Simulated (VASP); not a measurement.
A run of VASP 6.6.1:

INCAR

```
SYSTEM = KPt
PREC = Accurate
ENCUT = 500
EDIFF = 1E-6
ISMEAR = 1
SIGMA = 0.05
LREAL = .FALSE.
LASPH = .TRUE.
NELM = 120
ALGO = Normal
ISIF = 2
LWAVE = .FALSE.
LCHARG = .TRUE.
GGA = CA
LELF = .TRUE.
LVHAR = .TRUE.
NBANDS = 16
GGA_COMPAT = .FALSE.
```

The input KPOINTS:

```
Automatic mesh
0
G
  11 11 6
  0 0 0
```

POSCAR

```
KPt
1.0
    3.0500499582      0.0000000000      0.0000000000
   -1.5250254873      2.6414210161      0.0000000000
    0.0000000000      0.0000000000      5.4332260043
K Pt
1 1
Direct
    0.3333333333      0.6666666667      0.5000000000
    0.0000000000      0.0000000000      0.0000000000
```

Potentials or basis: VASP PAW LDA potentials, release 64 (K_sv, Pt).

Command:

```sh
$ cat potpaw_LDA.64/K_sv/POTCAR potpaw_LDA.64/Pt/POTCAR > POTCAR
$ mpirun -np 1 vasp_std > vasp.out
```

Hardware: 1 thread of Intel Xeon 8481C, with other jobs on the host.

Problem. How long does it take, and how much memory?

Solution. It took 27 s on 1 thread of Intel Xeon 8481C, with other jobs on the host, peak memory 0.17 GiB. Counts: scf iterations 12, k points 64.
